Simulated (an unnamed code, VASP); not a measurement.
YCu2Sb3: VASP beside the unnamed code

```
CELL_PARAMETERS angstrom
6.56396 0.00000 0.00000
-3.28198 5.68456 0.00000
0.00000 0.00000 3.87103
ATOMIC_POSITIONS crystal
Y 0.00000 0.00000 0.00000
Cu 0.33333 0.66667 0.00000
Cu 0.66667 0.33333 0.00000
Sb 0.50000 0.00000 0.50000
Sb 0.50000 0.50000 0.50000
Sb 0.00000 0.50000 0.50000
```

Change from the starting cell: species swapped into the GdCo3B2 type (P6/mmm, No. 191).

Alike in both runs: task relaxation of cell and atoms; functional PBE; k mesh 9 × 9 × 10; occupations gaussian, width 0.1 eV; no spin polarisation.

```csv
,VASP,unnamed code
version,VASP 6.6.1,unnamed code
potentials or method,"VASP PAW PBE potentials, release 64 (Y_sv, Cu, Sb)","scalar-relativistic, plane waves, PAW"
plane-wave cutoff (eV),600,420
valence electrons in the cell,48,94
```

The unnamed code gave:

```
gap on the k mesh at the Fermi level, each at its own relaxed structure (eV)  : none
relaxed volume (Å³/atom)                                                      : 23.70
relaxed length of the cell vector where the two differ most in proportion (Å) : 3.994
```

Task: What did VASP give for the same quantities?

Result: gap on the k mesh at the Fermi level, each at its own relaxed structure (eV): none; relaxed volume (Å³/atom): 23.71; relaxed length of the cell vector where the two differ most in proportion (Å): 3.999.

A gap of «none» marks a metal or a gap that the smearing closes. VASP's potentials hold 48 valence electrons a cell and the unnamed code's 94, so a difference there can come from the potentials and not from the codes.

Spin-orbit coupling is off throughout.

How long it took:

- unnamed code: 212 s of wall time on 1 thread of an Intel Xeon Platinum 8375C (Ice Lake), started by `dft run input.yaml --threads 1 --pin off --max-ram 2048MiB --backend cpu --events-out ev --progress --plain --runs-dir out`.

Each time is that of a single run on a host shared with other jobs, which can slow it. The unnamed code's time covers its whole relaxation, of 5 steps. The unnamed code was a development build. These times show the scale of the cost.
